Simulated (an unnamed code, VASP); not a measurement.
## AlAs in VASP and in the unnamed code

Contents of POSCAR:

```
AlAs
1.0
    0.0000000000      2.7726205221      2.7726205221
    2.7726205221      0.0000000000      2.7726205221
    2.7726205221      2.7726205221      0.0000000000
As Al
1 1
Direct
    0.7500000000      0.7500000000      0.7500000000
    0.0000000000      0.0000000000      0.0000000000
```

File INCAR.step1:

```
SYSTEM = AlAs
ALGO     = Normal         ! electronic algorithm
EDIFF    = 1E-5           ! SCF threshold, eV
ENCUT    = 550            ! plane-wave cutoff, eV
GGA      = PE             ! functional
GGA_COMPAT= .FALSE.      
ISMEAR   = -1             ! smearing method
LASPH    = .TRUE.         ! aspherical terms in the spheres
LCHARG   = .FALSE.        ! write CHGCAR
LREAL    = .FALSE.        ! projectors in reciprocal space
LWAVE    = .TRUE.         ! write WAVECAR
NBANDS   = 11             ! bands
NELM     = 120            ! most SCF steps
PREC     = Accurate       ! precision mode
SIGMA    = 0.05           ! smearing width, eV
```

The input INCAR.step2:

```
SYSTEM = AlAs
ALGO     = Normal         ! electronic algorithm
EDIFF    = 1E-6           ! SCF threshold, eV
ENCUT    = 550            ! plane-wave cutoff, eV
GGA_COMPAT= .FALSE.      
ISIF     = 2              ! what is computed and relaxed
ISMEAR   = -1             ! smearing method
ISTART   = 1            
LASPH    = .TRUE.         ! aspherical terms in the spheres
LCHARG   = .FALSE.        ! write CHGCAR
LMIXTAU  = .TRUE.       
LREAL    = .FALSE.        ! projectors in reciprocal space
LWAVE    = .FALSE.        ! write WAVECAR
METAGGA  = R2SCAN         ! meta-GGA
NBANDS   = 11             ! bands
NELM     = 120            ! most SCF steps
PREC     = Accurate       ! precision mode
SIGMA    = 0.05           ! smearing width, eV
```

File KPOINTS:

```
k-points
0
G
  8 8 8
  0 0 0
```

input.yaml

```yaml
crystal:
  lattice:
    - [0.0, 2.7726205221, 2.7726205221]
    - [2.7726205221, 0.0, 2.7726205221]
    - [2.7726205221, 2.7726205221, 0.0]
  atoms:
    - { symbol: As, position: [0.75, 0.75, 0.75] }
    - { symbol: Al, position: [0.0, 0.0, 0.0] }
hamiltonian:
  xc: r2scan
  pseudopotentials: { kind: paw }
kpoints:
  mp_grid: { grid: [8, 8, 8] }
scf:
  occupations: { method: fermi_dirac, width: 0.05 }
output:
  forces: true
  stress: true
  eigenvalues: true
```

Alike in both runs: task single point; functional r2SCAN; k mesh 8 × 8 × 8; occupations fermi-dirac, width 0.05 eV; no spin polarisation.

|  | VASP | unnamed code |
| --- | --- | --- |
| version | VASP 6.6.1 | unnamed code |
| potentials or method | VASP PAW PBE potentials, release 64 (As, Al) | unnamed-code PAW |
| plane-wave cutoff (eV) | 550 | 500 |
| valence electrons in the cell | 8 | 18 |

```csv
,VASP,unnamed code,unnamed code less VASP
gap on the k mesh at the Fermi level (eV),1.69,1.70,+0.012
least direct gap on the mesh (eV),3.25,3.25,-0.003
pressure (GPa),6.2,6.2,+0.01
```

VASP's potentials were made for PBE, not for r2SCAN. With one functional, cell and mesh, what is left measures potentials, basis and numerics. VASP's potentials hold 8 valence electrons a cell and the unnamed code's 18, so a difference there can come from the potentials and not from the codes.

How long it took:

- unnamed code: 2.5 s of wall time on 2 threads of an AMD EPYC 7R43 (Zen 3), started by `dft run input.yaml --threads 2 --pin off --max-ram 5632MiB --backend cpu --events-out ev --progress --plain --runs-dir out`.

Each time is that of a single run on a host shared with other jobs, which can slow it. A time includes anything else that the run computed. The unnamed code was a development build. These times show the scale of the cost.
